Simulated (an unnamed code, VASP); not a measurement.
## One calculation of Al4N3, two programs

```xyz
7
Lattice="0.0000 4.1883 4.1883 4.1883 0.0000 4.1883 4.1883 4.1883 0.0000" Properties=species:S:1:pos:R:3 pbc="T T T"
Al    7.3278    7.3278    7.3278
Al    5.2372    5.2372    7.3278
Al    5.2372    7.3278    5.2372
Al    7.3278    5.2372    5.2372
N     4.1883    4.1883    4.1883
N     6.2825    6.2825    6.2825
N     0.0000    0.0000    0.0000
```

Alike in both runs: functional PBE; k mesh 4 × 4 × 4; occupations gaussian, width 0.2 eV; no spin polarisation.

The unnamed code relaxed the structure, and its values are those at the end. VASP's run is a single point on that final structure, the one shown.

|  | VASP | unnamed code |
| --- | --- | --- |
| version | VASP 6.6.1 | unnamed code |
| potentials or method | VASP PAW PBE potentials, release 64 (Al, N) | scalar-relativistic, plane waves, PAW |
| plane-wave cutoff (eV) | 600 | 420 |
| valence electrons in the cell | 27 | 27 |

```csv
,VASP,unnamed code,unnamed code less VASP
gap on the k mesh at the Fermi level (eV),none,none,-
pressure (GPa),0.3,0.4,+0.06
rms of the force components (eV/Å),0.005,0.005,-0.0006
```

A gap of «none» marks a metal or a gap that the smearing closes.

Run times:

|  | unnamed code | VASP |
| --- | --- | --- |
| wall time | 31 s | not given |
| run on | 1 thread | 1 core |
| processor | Intel Xeon at 2.7 GHz | Intel Xeon (Emerald Rapids) |
| launch command | `dft run input.yaml --threads 1 --pin off --max-ram 2560MiB --backend cpu --events-out ev --progress --plain --runs-dir out` | `mpirun -np 1 vasp_std > vasp.out` |

Each time is that of a single run on a host shared with other jobs, which can slow it. The unnamed code's time covers its whole relaxation, of 8 steps. The unnamed code was a development build. These times show the scale of the cost.
